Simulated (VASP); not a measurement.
# Ti (P6_3/mmc) in VASP: single point with PBEsol

Aim: the single point of Ti with PBEsol.

All numbers are computed with VASP 6.6.1; they aren't measurements. Logs are shortened: lines on timing, memory, paths and dates and some standing lists are left out, and cuts for length are marked.

### Step 1. The cell of the first run

Symmetry: P6_3/mmc, No. 194, hexagonal system. The conventional cell has a = 2.900 Å, b = 2.900 Å, c = 4.591 Å, α = 90.00°, β = 90.00°, γ = 120.00°. Ti (site symmetry -6m2) has 12 Ti at 2.84 to 2.90 Å within 3.7 Å.

### Step 2. Single point, PBEsol

File INCAR:

```
PREC = Accurate
ENCUT = 500
EDIFF = 1E-6
ISMEAR = 0
SIGMA = 0.1
LREAL = False
LASPH = True
NELM = 120
ALGO = Normal
ISIF = 2
LWAVE = False
LCHARG = False
GGA = PS
NBANDS = 19
GGA_COMPAT = False
```

File KPOINTS:

```
regular mesh
0
Gamma
  18 18 10
```

File POSCAR:

```
Ti
1.0
    2.9000872187      0.0000000000      0.0000000000
   -1.4500436093      2.5115492046      0.0000000000
    0.0000000000      0.0000000000      4.5905552105
Ti
2
Direct
    0.3333333333      0.6666666667      0.2500000000
    0.6666666667      0.3333333333      0.7500000000
```

Potentials or basis: VASP PAW PBE potentials, release 64 (Ti_sv).

Started as:

```console
$ cat potpaw_PBE.64/Ti_sv/POTCAR > POTCAR
$ mpirun -np 1 vasp_std > vasp.out
```

OUTCAR:

```text
PREC = Accurate
   ENCUT = 500
   EDIFF = 1E-6
   ISMEAR = 0
   LREAL = False
   LASPH = True
   NELM = 120
   ISIF = 2
   GGA = PS

 ion  position               nearest neighbor table
   1  0.333  0.667  0.250-   2 2.84   2 2.84   2 2.84   2 2.84   2 2.84   2 2.84
   2  0.667  0.333  0.750-   1 2.84   1 2.84   1 2.84   1 2.84   1 2.84   1 2.84

  LATTYP: Found a hexagonal cell.
 ALAT       =     2.9000872187
 C/A-ratio  =     1.5829024661

  Lattice vectors:

 A1 = (   2.9000872187,   0.0000000000,   0.0000000000)
 A2 = (  -1.4500436093,   2.5115492046,   0.0000000000)
 A3 = (   0.0000000000,   0.0000000000,   4.5905552105)

Analysis of symmetry for initial positions (statically):
=====================================================================
 Subroutine PRICEL returns:
 Original cell was already a primitive cell.

 Routine SETGRP: Setting up the symmetry group for a
 hexagonal supercell.

 Subroutine GETGRP returns: Found 24 space group operations
 (whereof 12 operations were pure point group operations)
 out of a pool of 24 trial point group operations.

The static configuration has the point symmetry D_3d.
 The point group associated with its full space group is D_6h.

Analysis of symmetry for dynamics (positions and initial velocities):
=====================================================================
 Subroutine PRICEL returns:
 Original cell was already a primitive cell.

 Routine SETGRP: Setting up the symmetry group for a
 hexagonal supercell.

 Subroutine GETGRP returns: Found 24 space group operations
 (whereof 12 operations were pure point group operations)
 out of a pool of 24 trial point group operations.

The dynamic configuration has the point symmetry D_3d.
 The point group associated with its full space group is D_6h.

 Subroutine INISYM returns: Found 24 space group operations
 (whereof 12 operations are pure point group operations),
 and found     1 'primitive' translations

----------------------------------------------------------------------------------------

                                     Primitive cell

  volume of cell :      33.4363

  direct lattice vectors                    reciprocal lattice vectors
     2.900087219  0.000000000  0.000000000     0.344817216  0.199080312  0.000000000
    -1.450043609  2.511549205  0.000000000     0.000000000  0.398160625  0.000000000
     0.000000000  0.000000000  4.590555210     0.000000000  0.000000000  0.217838574

  length of vectors
     2.900087219  2.900087219  4.590555210     0.398160625  0.398160625  0.217838574

  position of ions in fractional coordinates (direct lattice)
     0.333333333  0.666666667  0.250000000
     0.666666667  0.333333333  0.750000000

  ion indices of the primitive-cell ions
   primitive index   ion index
                 1           1
                 2           2

----------------------------------------------------------------------------------------

 KPOINTS: regular mesh

Automatic generation of k-mesh.
 Grid dimensions read from file:
 generate k-points for:   18   18   10

 Generating k-lattice:

  Cartesian coordinates                     Fractional coordinates (reciprocal lattice)
     0.019156512  0.011060017  0.000000000     0.055555556 -0.000000000  0.000000000
     0.000000000  0.022120035  0.000000000     0.000000000  0.055555556  0.000000000
     0.000000000  0.000000000  0.021783857     0.000000000  0.000000000  0.100000000

  Length of vectors
     0.022120035  0.022120035  0.021783857

  Shift w.r.t. Gamma in fractional coordinates (k-lattice)
     0.000000000  0.000000000  0.000000000

 Subroutine IBZKPT returns following result:
 ===========================================

 Found    222 irreducible k-points:

 Following reciprocal coordinates:
            Coordinates               Weight
  0.000000  0.000000  0.000000      1.000000
  0.055556  0.000000  0.000000      6.000000
  0.111111  0.000000  0.000000      6.000000
  0.166667 -0.000000  0.000000      6.000000
  0.222222 -0.000000  0.000000      6.000000
  0.277778  0.000000  0.000000      6.000000
[... 16 lines left out ...]
  0.333333  0.111111  0.000000     12.000000
  0.388889  0.111111  0.000000     12.000000
 [... further k-points ...]
   k-points           NKPTS =    222   k-points in BZ     NKDIM =    222   number of bands    NBANDS=     19
   number of dos      NEDOS =    301   number of ions     NIONS =      2
   total plane-waves  NPLWV =  20736
   dimension x,y,z NGX =    24 NGY =   24 NGZ =   36
   dimension x,y,z NGXF=    48 NGYF=   48 NGZF=   72
   ions per type =               2
   NGX,Y,Z   is equivalent  to a cutoff of  13.76, 13.76, 13.04 a.u.
   NGXF,Y,Z  is equivalent  to a cutoff of  27.52, 27.52, 26.07 a.u.
 SYSTEM =  unknown system
   PREC   = accura    normal or accurate (medium, high low for compatibility)
   ISTART =      0    job   : 0-new  1-cont  2-samecut
   ICHARG =      2    charge: 1-file 2-atom 10-const
   ISPIN  =      1    spin polarized calculation?
   LNONCOLLINEAR =      F non collinear calculations
   LSORBIT =      F    spin-orbit coupling
   LASPH  =      T    aspherical Exc in radial PAW
   ENCUT  =  500.0 eV  36.75 Ry    6.06 a.u.   5.29  5.29  8.37*2*pi/ulx,y,z
   NELM   =    120;   NELMIN=  2; NELMDL= -5     # of ELM steps
   EDIFF  = 0.1E-05   stopping-criterion for ELM
   LREAL  =      F    real-space projection
   EDIFFG = 0.1E-04   stopping-criterion for IOM
   NSW    =      0    number of steps for IOM
   IBRION =     -1    ionic relax: 0-MD 1-quasi-New 2-CG
   NFREE  =      0    steps in history (QN), initial steepest desc. (CG)
   ISIF   =      2    stress and relaxation
   ISYM   =      2    0-nonsym 1-usesym 2-fastsym
   POTIM  = 0.5000    time-step for ionic-motion
   TEBEG  =    0.0;   TEEND  =   0.0 temperature during run
   PSTRESS=    0.0 pullay stress
   NELECT =      24.0000    total number of electrons
   NUPDOWN=      -1.0000    fix difference up-down
   EMIN   =  10.00;   EMAX   =-10.00  energy-range for DOS
   EFERMI =   0.00;   METHOD = LEGACY
   ISMEAR =     0;   SIGMA  =   0.10  broadening in eV -4-tet -1-fermi 0-gaus
   EFERMI_NEDOS =   21; number of points for ismear=-14 and -15
   IALGO  =     38    algorithm
   IMIX   =      4    mixing-type and parameters
     AMIX     =   0.40;   BMIX     =  1.00
     AMIX_MAG =   1.60;   BMIX_MAG =  1.00
  volume/ion in A,a.u.               =      16.72       112.82
  Fermi-wavevector in a.u.,A,eV,Ry     =   1.465793  2.769947 29.232778  2.148549
  Thomas-Fermi vector in A             =   2.581607
   LORBIT       =      0    0 simple, 1 ext, 2 COOP (PROOUT), +10 PAW based schemes
   GGA     = PS    functional components
   LHFCALC =     F    Hartree Fock is set to
   AEXX    =    0.0000 exact exchange contribution
   IVDW    =     0    specifies the selected vdW correction
   LEPSILON=     F    determine dielectric tensor
   LRPA    =     F    only Hartree local field effects (RPA)
 non-spin polarized calculation
 Gauss-broadening in eV      SIGMA  =   0.10
  energy-cutoff  :      500.00
  volume of cell :       33.44
 maximum number of plane-waves:       868
 NGX is ok and might be reduce to    24

 number of electron      23.9999999 magnetization

 Free energy of the ion-electron system (eV)
  ---------------------------------------------------
  ext. energy  EPLUGINS =         0.00000000
  ---------------------------------------------------
  free energy    TOTEN  =       -16.68380869 eV

  energy without entropy =      -16.67462596  energy(sigma->0) =      -16.67921733

 E-fermi :   8.6245     XC(G=0): -11.8190

 val. band max:        8.6117130822   @ k =   0.0000   0.0000   0.4000
 cond. band min:       8.6305146214   @ k =   0.2778   0.2778   0.4000
 fundamental gap:      0.0188015392
 Fermi energy:         8.6244720917

 k-point     1 :       0.0000    0.0000    0.0000
  band No.  band energies     occupation
      1     -47.9501      2.00000
      2     -47.7869      2.00000
      3     -24.6896      2.00000
      4     -23.9561      2.00000
      5     -23.9561      2.00000
      6     -23.8760      2.00000
[... 11 lines left out ...]
     18      10.2979      0.00000
     19      11.9233      0.00000

 k-point     2 :       0.0556    0.0000    0.0000
  band No.  band energies     occupation
      1     -47.9465      2.00000
      2     -47.7855      2.00000
      3     -24.6818      2.00000
      4     -23.9723      2.00000
      5     -23.9616      2.00000
      6     -23.8793      2.00000
[... 11 lines left out ...]
     18      10.2454      0.00000
     19      11.9522      0.00000

 k-point     3 :       0.1111    0.0000    0.0000
  band No.  band energies     occupation
      1     -47.9359      2.00000
      2     -47.7814      2.00000
      3     -24.6588      2.00000
      4     -24.0188      2.00000
      5     -23.9769      2.00000
      6     -23.9061      2.00000
[... 11 lines left out ...]
     18      10.1658      0.00000
     19      12.0248      0.00000

 k-point     4 :       0.1667   -0.0000    0.0000
  band No.  band energies     occupation
      1     -47.9194      2.00000
      2     -47.7755      2.00000
      3     -24.6222      2.00000
      4     -24.0905      2.00000
      5     -23.9997      2.00000
      6     -23.9782      2.00000
[... 11 lines left out ...]
     18      10.4349      0.00000
     19      12.1135      0.00000

 k-point     5 :       0.2222   -0.0000    0.0000
  band No.  band energies     occupation
      1     -47.8986      2.00000
      2     -47.7688      2.00000
      3     -24.5742      2.00000
      4     -24.1790      2.00000
      5     -24.0644      2.00000
      6     -24.0269      2.00000
[... 11 lines left out ...]
     18      10.7832      0.00000
     19      12.1973      0.00000

 k-point     6 :       0.2778    0.0000    0.0000
  band No.  band energies     occupation
      1     -47.8753      2.00000
      2     -47.7625      2.00000
      3     -24.5182      2.00000
      4     -24.2738      2.00000
      5     -24.1535      2.00000
      6     -24.0550      2.00000
[... 11 lines left out ...]
     18      11.1811      0.00000
     19      12.2660      0.00000

 k-point     7 :       0.3333    0.0000    0.0000
  band No.  band energies     occupation
      1     -47.8520      2.00000
      2     -47.7581      2.00000
      3     -24.4586      2.00000
      4     -24.3632      2.00000
      5     -24.2353      2.00000
      6     -24.0808      2.00000
[... 11 lines left out ...]
     18      11.5913      0.00000
     19      12.3166      0.00000

 k-point     8 :       0.3889    0.0000    0.0000
  band No.  band energies     occupation
      1     -47.8311      2.00000
      2     -47.7562      2.00000
      3     -24.4361      2.00000
      4     -24.4012      2.00000
      5     -24.3006      2.00000
      6     -24.1015      2.00000
[... 256 lines left out ...]
 k-point    20 :       0.1667    0.1111    0.0000
  band No.  band energies     occupation
      1     -47.8902      2.00000
      2     -47.7663      2.00000
      3     -24.5545      2.00000
      4     -24.1838      2.00000
      5     -24.1361      2.00000
      6     -24.0084      2.00000
[... 11 lines left out ...]
     18      11.0823      0.00000
     19      12.1680      0.00000

 k-point    21 :       0.2222    0.1111    0.0000
  band No.  band energies     occupation
      1     -47.8679      2.00000
      2     -47.7609      2.00000
      3     -24.4999      2.00000
      4     -24.2699      2.00000
      5     -24.1999      2.00000
      6     -24.0511      2.00000
[... 11 lines left out ...]
     18      11.5429      0.00000
     19      12.2116      0.00000

 k-point    22 :       0.2778    0.1111    0.0000
  band No.  band energies     occupation
      1     -47.8455      2.00000
      2     -47.7572      2.00000
      3     -24.4415      2.00000
      4     -24.3534      2.00000
      5     -24.2557      2.00000
      6     -24.0920      2.00000
[... 11 lines left out ...]
     18      12.0397      0.00000
     19      12.2451      0.00000

 k-point    23 :       0.3333    0.1111    0.0000
  band No.  band energies     occupation
      1     -47.8253      2.00000
      2     -47.7560      2.00000
      3     -24.4215      2.00000
      4     -24.3846      2.00000
      5     -24.3005      2.00000
      6     -24.1251      2.00000
[... 11 lines left out ...]
     18      12.2675      0.00000
     19      12.5531      0.00000

 k-point    24 :       0.3889    0.1111    0.0000
  band No.  band energies     occupation
      1     -47.8104      2.00000
      2     -47.7569      2.00000
      3     -24.4658      2.00000
      4     -24.3388      2.00000
      5     -24.3297      2.00000
      6     -24.1464      2.00000
[... 11 lines left out ...]
     18      12.2799      0.00000
     19      13.0696      0.00000

 [... further k-points ...]

------------------------ aborting loop because EDIFF is reached ----------------------------------------

  FORCE on cell =-STRESS in cart. coord.  units (eV):
  Direction    XX          YY          ZZ          XY          YZ          ZX
  --------------------------------------------------------------------------------------
  -------------------------------------------------------------------------------------
  Total       -0.0496757     -0.0496757     -0.0551024     -0.0000000      0.0000000      0.0000000
  in kB       -2.3803247     -2.3803247     -2.6403619     -0.0000000      0.0000000      0.0000000
  external PRESSURE =      -2.4670038 kB  Pullay stress =       0.0000000 kB

 VOLUME and BASIS-vectors are now :
 -----------------------------------------------------------------------------
  energy-cutoff  :      500.00
  volume of cell :       33.44
      direct lattice vectors                 reciprocal lattice vectors
     2.900087219  0.000000000  0.000000000     0.344817216  0.199080312  0.000000000
    -1.450043609  2.511549205  0.000000000     0.000000000  0.398160625  0.000000000
     0.000000000  0.000000000  4.590555210     0.000000000  0.000000000  0.217838574

 POSITION                                       TOTAL-FORCE (eV/Angst)
 -----------------------------------------------------------------------------------
     -0.00000      1.67437      1.14764         0.000000      0.000000      0.000000
      1.45004      0.83718      3.44292        -0.000000     -0.000000      0.000000
 -----------------------------------------------------------------------------------
    total drift:                               -0.000000      0.000000     -0.000000

  FREE ENERGIE OF THE ION-ELECTRON SYSTEM (eV)
  ---------------------------------------------------
  free  energy   TOTEN  =       -16.6838086920 eV

  energy  without entropy=      -16.6746259589  energy(sigma->0) =      -16.67921733
```

Run time: 2.6 min. Hardware: 1 thread of Intel Xeon 8481C, shared host; peak memory 0.23 GiB.

Results:

```
Free energy            : -16.6838 eV
Pressure               : -0.2 GPa
Band gap on the k mesh : zero (bands 12 and 13 overlap by 1.11 eV)
```

Levels at points of the mesh, in eV from the Fermi level:
| k point | band 9 | band 10 | band 11 | band 12 | band 13 | band 14 | band 15 | band 16 |
| --- | --- | --- | --- | --- | --- | --- | --- | --- |
| (0.00, 0.00, 0.00) | -6.31 | -2.80 | 0.78 | 0.78 | 0.89 | 0.91 | 1.31 | 1.31 |
| (0.50, 0.00, 0.00) | -2.41 | -2.29 | -1.96 | -0.59 | 0.46 | 0.65 | 1.23 | 3.51 |
| (0.00, 0.00, 0.50) | -4.40 | -4.40 | 0.08 | 0.08 | 0.68 | 0.68 | 0.68 | 0.68 |
| (0.50, 0.00, 0.50) | -2.66 | -2.66 | -0.87 | -0.87 | 1.43 | 1.43 | 1.79 | 1.79 |

Caveat: the PAW data sets were made with another functional, which shifts forces and pressure a little.
